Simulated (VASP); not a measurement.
# CoC2S2N2 (P1) in VASP: single point with r2SCAN+U

Aim: the single point of CoC2S2N2 with r2SCAN+U.

Program: VASP 6.6.1. These are calculated values, not measurements. Logs are shortened: lines on timing, memory, paths and dates and some standing lists are left out, and cuts for length are marked.

**1. The cell of the first run**

The typed cell holds 7 atoms: a = 3.591 Å, b = 5.469 Å, c = 5.848 Å, α = 75.84°, β = 89.87°, γ = 106.89°.

**2. Single point, r2SCAN+U, collinear spin, ferromagnetic start**

The input, POSCAR:

```
CoC2S2N2
1.0
    0.0712800000      3.5899410000      0.0165950000
    5.1998060000     -1.6929920000      0.0903330000
    1.6051480000      0.0070480000     -5.6237230000
Co N C S
1 2 2 2
Direct
    0.0104400000      0.9893740000      0.0059660000
    0.8540180000      0.7276810000      0.8146690000
    0.1508050000      0.2753810000      0.1657340000
    0.7592600000      0.5182430000      0.7585910000
    0.2299810000      0.4737360000      0.2144380000
    0.6119700000      0.2285380000      0.7283330000
    0.3769900000      0.7498260000      0.2743160000
```

The input, INCAR.step1:

```
SYSTEM = CoC2S2N2
ALGO = Normal
EDIFF = 1E-4
ENCUT = 520
GGA = PE
ISMEAR = -1
ISPIN = 2
LASPH = .TRUE.
LCHARG = .FALSE.
LDAU = .TRUE.
LDAUJ = 0 0 0 0
LDAUL = 2 -1 -1 -1
LDAUTYPE = 2
LDAUU = 4 0 0 0
LMAXMIX = 4
LREAL = .FALSE.
LWAVE = .TRUE.
MAGMOM = 0.38 0 0 0 0 0 0
NBANDS = 32
NELM = 150
PREC = Accurate
SIGMA = 0.0589
```

The input, INCAR.step2:

```
SYSTEM = CoC2S2N2
ALGO = Normal
EDIFF = 1E-6
ENCUT = 520
ISIF = 2
ISMEAR = -1
ISPIN = 2
ISTART = 1
LASPH = .TRUE.
LCHARG = .FALSE.
LDAU = .TRUE.
LDAUJ = 0 0 0 0
LDAUL = 2 -1 -1 -1
LDAUPRINT = 1
LDAUTYPE = 2
LDAUU = 4 0 0 0
LMAXMIX = 4
LMIXTAU = .TRUE.
LORBIT = 11
LREAL = .FALSE.
LWAVE = .FALSE.
MAGMOM = 0.38 0 0 0 0 0 0
METAGGA = R2SCAN
NBANDS = 32
NELM = 150
PREC = Accurate
SIGMA = 0.0589
```

The input, KPOINTS:

```
Automatic mesh
0
Gamma
  5 4 3
  0.5 0 0.5
```

Potentials or basis: VASP PAW PBE potentials, release 64 (Co, N, C, S).

Started as:

```sh
cat potpaw_PBE.64/Co/POTCAR potpaw_PBE.64/N/POTCAR potpaw_PBE.64/C/POTCAR potpaw_PBE.64/S/POTCAR > POTCAR
cp INCAR.step1 INCAR
mpirun -np 1 vasp_std > vasp.out
cp INCAR.step2 INCAR
mpirun -np 1 vasp_std > vasp.out
```

OUTCAR:

```text
SYSTEM = CoC2S2N2
   EDIFF = 1E-6
   ENCUT = 520
   ISIF = 2
   ISMEAR = -1
   ISPIN = 2
   ISTART = 1
   LASPH = .TRUE.
   LORBIT = 11
   LREAL = .FALSE.
   METAGGA = R2SCAN
   NELM = 150
   PREC = Accurate

 ion  position               nearest neighbor table
   1  0.010  0.989  0.006-   3 1.96   2 1.98   7 2.43   6 2.51   6 2.54   7 2.57
   2  0.854  0.728  0.815-   4 1.22   1 1.98
   3  0.151  0.275  0.166-   5 1.15   1 1.96
   4  0.759  0.518  0.759-   2 1.22   6 1.57
   5  0.230  0.474  0.214-   3 1.15   7 1.57
   6  0.612  0.229  0.728-   4 1.57   1 2.51   1 2.54
   7  0.377  0.750  0.274-   5 1.57   1 2.43   1 2.57

  LATTYP: Found a triclinic cell.
 ALAT       =     7.6591183750
 B/A-ratio  =     0.4688120424
 C/A-ratio  =     0.7635757249
 COS(alpha) =     0.0022091586
 COS(beta)  =     0.1767979193
 COS(gamma) =     0.7301590036

  Lattice vectors:

 A1 = (  -5.3423660000,  -5.4868900000,  -0.1235230000)
 A2 = (  -0.0712800000,  -3.5899410000,  -0.0165950000)
 A3 = (  -1.6051480000,  -0.0070480000,   5.6237230000)

Analysis of symmetry for initial positions (statically):
=====================================================================
 Subroutine PRICEL returns:
 Original cell was already a primitive cell.

 Routine SETGRP: Setting up the symmetry group for a
 triclinic supercell.

 Subroutine GETGRP returns: Found  1 space group operations
 (whereof  1 operations were pure point group operations)
 out of a pool of  2 trial point group operations.

The static configuration has the point symmetry C_1 .

Analysis of symmetry for dynamics (positions and initial velocities):
=====================================================================
 Subroutine PRICEL returns:
 Original cell was already a primitive cell.

 Routine SETGRP: Setting up the symmetry group for a
 triclinic supercell.

 Subroutine GETGRP returns: Found  1 space group operations
 (whereof  1 operations were pure point group operations)
 out of a pool of  2 trial point group operations.
[... 195 lines left out ...]
  o =  0.9507  v =  0.0985 -0.1014  0.5040  0.4882  0.6983  0.0000  0.0000  0.0000  0.0000  0.0000      0.0000  0.0000  0.0000  0.0000  0.0000  0.0000  0.0000  0.0000  0.0000  0.0000
  o =  0.9649  v =  0.0000  0.0000  0.0000  0.0000  0.0000 -0.0156 -0.0315  0.8997  0.2227 -0.3737      0.0000  0.0000  0.0000  0.0000  0.0000  0.0000  0.0000  0.0000  0.0000  0.0000
  o =  0.9736  v = -0.1540 -0.1351 -0.6560  0.7257 -0.0319  0.0000  0.0000  0.0000  0.0000  0.0000      0.0000  0.0000  0.0000  0.0000  0.0000  0.0000  0.0000  0.0000  0.0000  0.0000
  o =  0.9816  v =  0.5941  0.7750 -0.0829  0.1933 -0.0466  0.0000  0.0000  0.0000  0.0000  0.0000      0.0000  0.0000  0.0000  0.0000  0.0000  0.0000  0.0000  0.0000  0.0000  0.0000

 number of electron      39.0000002 magnetization       0.9999998

 Free energy of the ion-electron system (eV)
  ---------------------------------------------------
  ext. energy  EPLUGINS =         0.00000000
  ---------------------------------------------------
  free energy    TOTEN  =       -64.18329216 eV

  energy without entropy =      -64.18329126  energy(sigma->0) =      -64.18329171

 E-fermi :   2.9864     XC(G=0):  -9.8887

 val. band max:        2.2459173440   @ k =   0.1000  -0.0000   0.1667
 cond. band min:       3.6969193684   @ k =  -0.1000   0.5000   0.1667
 fundamental gap:      1.4510020244
 Fermi energy:         2.9864225883

 spin component 1

 k-point     1 :       0.1000   -0.0000    0.1667
  band No.  band energies     occupation
      1     -17.0548      1.00000
      2     -16.0584      1.00000
      3     -13.0084      1.00000
      4     -12.7831      1.00000
      5      -6.4476      1.00000
      6      -5.5463      1.00000
[... 1625 lines left out ...]
     30      12.0602      0.00000
     31      12.4688      0.00000

 [... further k-points ...]

 [bands above 31 left out]

------------------------ aborting loop because EDIFF is reached ----------------------------------------

  FORCE on cell =-STRESS in cart. coord.  units (eV):
  Direction    XX          YY          ZZ          XY          YZ          ZX
  --------------------------------------------------------------------------------------
  -------------------------------------------------------------------------------------
  Total        4.1177716      2.0603665      1.2261792     -0.5510889      0.1420155      0.1297209
  in kB       62.1090428     31.0768548     18.4946674     -8.3121668      2.1420436      1.9566014
  external PRESSURE =      37.2268550 kB  Pullay stress =       0.0000000 kB

 VOLUME and BASIS-vectors are now :
 -----------------------------------------------------------------------------
  energy-cutoff  :      520.00
  volume of cell :      106.22
      direct lattice vectors                 reciprocal lattice vectors
     0.071280000  3.589941000  0.016595000     0.089625539  0.276656696  0.025928043
     5.199806000 -1.692992000  0.090333000     0.190062196 -0.004024523  0.054243353
     1.605148000  0.007048000 -5.623723000     0.003317415  0.000751739 -0.176870333

 POSITION                                       TOTAL-FORCE (eV/Angst)
 -----------------------------------------------------------------------------------
      5.15487     -1.63748      0.05600         0.010391     -0.322809      0.302465
      5.15234      1.83966     -4.50157        -3.919774      0.309157      1.098565
      1.70870      0.07633     -0.90466        -3.423310     -0.172348      0.563969
      3.96653      1.85366     -4.20669         6.294188     -0.201483     -2.129581
      2.82393      0.02510     -1.15933         0.656067      0.255478      0.006781
      2.40106      1.81516     -4.06514        -2.005667      0.174051      0.662330
      4.36614      0.08586     -1.46869         2.388106     -0.042047     -0.504529
 -----------------------------------------------------------------------------------
    total drift:                                0.000015     -0.000181      0.000614

  FREE ENERGIE OF THE ION-ELECTRON SYSTEM (eV)
  ---------------------------------------------------
  free  energy   TOTEN  =       -64.1832921587 eV

  energy  without entropy=      -64.1832912633  energy(sigma->0) =      -64.18329171

 total charge

# of ion       s       p       d       tot
------------------------------------------
    1        0.333   0.426   7.183   7.942
    2        1.283   2.561   0.000   3.844
    3        1.303   2.663   0.000   3.966
    4        0.920   1.691   0.000   2.610
    5        0.955   1.805   0.000   2.760
    6        1.337   2.479   0.000   3.817
    7        1.334   2.492   0.000   3.827
--------------------------------------------------
tot          7.465  14.117   7.183  28.765

 magnetization (x)

# of ion       s       p       d       tot
------------------------------------------
    1        0.010   0.008   0.969   0.988
    2       -0.000   0.021   0.000   0.021
    3       -0.004   0.001   0.000  -0.003
    4       -0.002  -0.011   0.000  -0.012
    5       -0.002  -0.004   0.000  -0.006
    6        0.003  -0.004   0.000  -0.001
    7        0.002   0.004   0.000   0.006
--------------------------------------------------
tot          0.008   0.016   0.969   0.993
```

OUTCAR.step1:

```text
SYSTEM = CoC2S2N2
   EDIFF = 1E-4
   ENCUT = 520
   GGA = PE
   ISMEAR = -1
   ISPIN = 2
[... 1904 lines left out ...]
      2.82393      0.02510     -1.15933         0.934991      0.188580     -0.070657
      2.40106      1.81516     -4.06514        -2.395056      0.199709      0.512269
      4.36614      0.08586     -1.46869         2.768004     -0.124441     -0.411061
 -----------------------------------------------------------------------------------
    total drift:                                0.000843     -0.000125     -0.000619

  FREE ENERGIE OF THE ION-ELECTRON SYSTEM (eV)
  ---------------------------------------------------
  free  energy   TOTEN  =       -46.1471596722 eV

  energy  without entropy=      -46.1471191584  energy(sigma->0) =      -46.14713942
```

OSZICAR.step1:

```text
N       E                     dE             d eps       ncg     rms          rms(c)
DAV:   1     0.284763599875E+03    0.28476E+03   -0.17034E+04  3968   0.112E+03
DAV:   2    -0.169797659951E+02   -0.30174E+03   -0.28148E+03  4400   0.282E+02
DAV:   3    -0.492830174385E+02   -0.32303E+02   -0.31574E+02  5144   0.105E+02
[... 21 lines left out ...]
DAV:  25    -0.461463734242E+02   -0.22969E-03   -0.19558E-03  4264   0.308E-01    0.275E-02
DAV:  26    -0.461466831897E+02   -0.30977E-03   -0.50756E-03  5096   0.509E-01    0.209E-02
DAV:  27    -0.461469640511E+02   -0.28086E-03   -0.88562E-03  5304   0.686E-01    0.177E-02
DAV:  28    -0.461471092856E+02   -0.14523E-03   -0.23048E-03  5480   0.334E-01    0.135E-02
DAV:  29    -0.461471596722E+02   -0.50387E-04   -0.44968E-04  2800   0.157E-01
   1 F= -.46147160E+02 E0= -.46147139E+02  d E =-.405138E-04  mag=     1.0000
```

It took 15 min on 1 thread of Intel Xeon 6975P-C (Granite Rapids), shared host; peak memory 0.41 GiB.

Results:

| Property | Result |
| --- | --- |
| Free energy | -64.1833 eV |
| Pressure | 3.7 GPa |
| Largest force | 6.648 eV/Å |
| Band gap on the k mesh | 1.45 eV (least direct gap 1.54 eV) |
| Net moment | 1.00 μB per cell |
| Site moments | Co +0.99; N +0.02, -0.00; C -0.01; S -0.00, +0.01 μB |
| Valence electrons inside the program's atomic spheres | Co 7.94; N 3.84, 3.97; C 2.61, 2.76; S 3.82, 3.83 |

Forces on the atoms (eV/Å):
```
Co   0.010 -0.323  0.302
N   -3.920  0.309  1.099
N   -3.423 -0.172  0.564
C    6.294 -0.201 -2.130
C    0.656  0.255  0.007
S   -2.006  0.174  0.662
S    2.388 -0.042 -0.505
```

Levels at points of the mesh, in eV from the valence-band top:
Spin up:
| k point | band 16 | band 17 | band 18 | band 19 | band 20 | band 21 | band 22 | band 23 | band 24 | band 25 |
| --- | --- | --- | --- | --- | --- | --- | --- | --- | --- | --- |
| (0.50, 0.00, 0.50) | -2.82 | -2.57 | -1.93 | -1.16 | -0.51 | 1.77 | 3.67 | 4.33 | 4.63 | 5.36 |
| (0.50, 0.50, 0.50) | -2.86 | -2.53 | -1.98 | -1.27 | -0.34 | 1.67 | 3.99 | 4.57 | 4.63 | 5.29 |
Spin down:
```csv
k point,band 15,band 16,band 17,band 18,band 19,band 20,band 21,band 22,band 23,band 24
"(0.50, 0.00, 0.50)",-2.81,-2.41,-1.52,-1.13,-0.83,2.93,3.59,3.98,4.10,4.66
"(0.50, 0.50, 0.50)",-2.82,-2.41,-1.64,-1.23,-0.80,2.88,3.67,4.10,4.38,4.76
```

Eigenvalues of the final occupation matrices:
```
    site  spin  trace               eigenvalues
site 1 d     1   4.09  0.23 0.95 0.95 0.97 0.98
site 1 d     2   3.12  0.11 0.15 0.94 0.95 0.96
```

Caveat: the cell stands under pressure; the PAW data sets were made with another functional, which shifts forces and pressure a little; a shifted mesh leaves out Γ, where band edges can lie; a cell with one magnetic atom can't hold antiferromagnetic order, which such compounds often take. The state reached can hang on the start; a lower one may exist.
